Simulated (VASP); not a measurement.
Cr: relaxation of cell and atoms with PBE

The system is Cr.

```
Cr
1.0
    -1.42485    1.42485    1.42485
     1.42485   -1.42485    1.42485
     1.42485    1.42485   -1.42485
Cr
1
Cartesian
  0.0000 0.0000 0.0000
```

```yaml
Program: VASP 6.6.1
Task: relaxation of cell and atoms
Functional: PBE
Potentials_or_basis: VASP PAW PBE potentials, release 64 (Cr_pv)
Cutoff: 600 eV
k_mesh: 20 × 20 × 20
Occupations: gaussian, width 0.1 eV
Spin: no spin polarisation
Dipole_correction: no
Further_INCAR_settings: ALGO = Normal; EDIFF = 1e-07; IBRION = 2; EDIFFG = -0.005; NSW = 100; ISIF = 3
```

```
Relaxed volume                         : 11.52 Å³/atom
Relaxed cell                           : a = 2.465 Å, b = 2.465 Å, c = 2.465 Å, α = 109.47°, β = 109.47°, γ = 109.47°
Space group after relaxing (to 0.05 Å) : Im-3m (No. 229)
Energy gained by relaxing              : 0.2 meV/atom
Ionic steps                            : 3
Pressure after relaxing                : 0.0 GPa
Band gap on the k mesh                 : zero (band 6 reaches 13.46 eV, above the bottom of band 7 at 10.09 eV)
```

Step by step:
| step | energy change (eV) | largest force (eV/Å) | pressure (GPa) | volume (Å³) |
| --- | --- | --- | --- | --- |
| 1 | 0.0000 | 0.0000 | -1.07 | 11.57 |
| 2 | 0.0003 | 0.0000 | 1.87 | 11.44 |
| 3 | -0.0002 | 0.0000 | 0.01 | 11.52 |

Final structure:
```xyz
1
Lattice="-1.4229 1.4229 1.4229 1.4229 -1.4229 1.4229 1.4229 1.4229 -1.4229" Properties=species:S:1:pos:R:3 pbc="T T T"
Cr    0.0000    0.0000    0.0000
```

Levels at points of the mesh, in eV from the Fermi level:
```csv
k point,band 3,band 4,band 5,band 6,band 7,band 8,band 9,band 10
"(0.00, 0.00, 0.00)",-42.74,-7.88,-0.93,-0.93,-0.93,1.13,1.13,7.09
"(0.50, 0.00, 0.00)",-42.75,-4.46,-2.48,1.10,1.13,1.47,2.83,7.08
"(0.50, 0.50, 0.50)",-43.37,-4.34,-4.34,2.43,2.43,2.43,7.09,10.61
```

It took 48 s on 1 thread of Intel Xeon 6975P-C, on a shared host, peak memory 0.16 GiB.

Caveat: the run has no spin polarisation. Spin polarisation is off, so any magnetic state and its effect on volume and gap are missing.
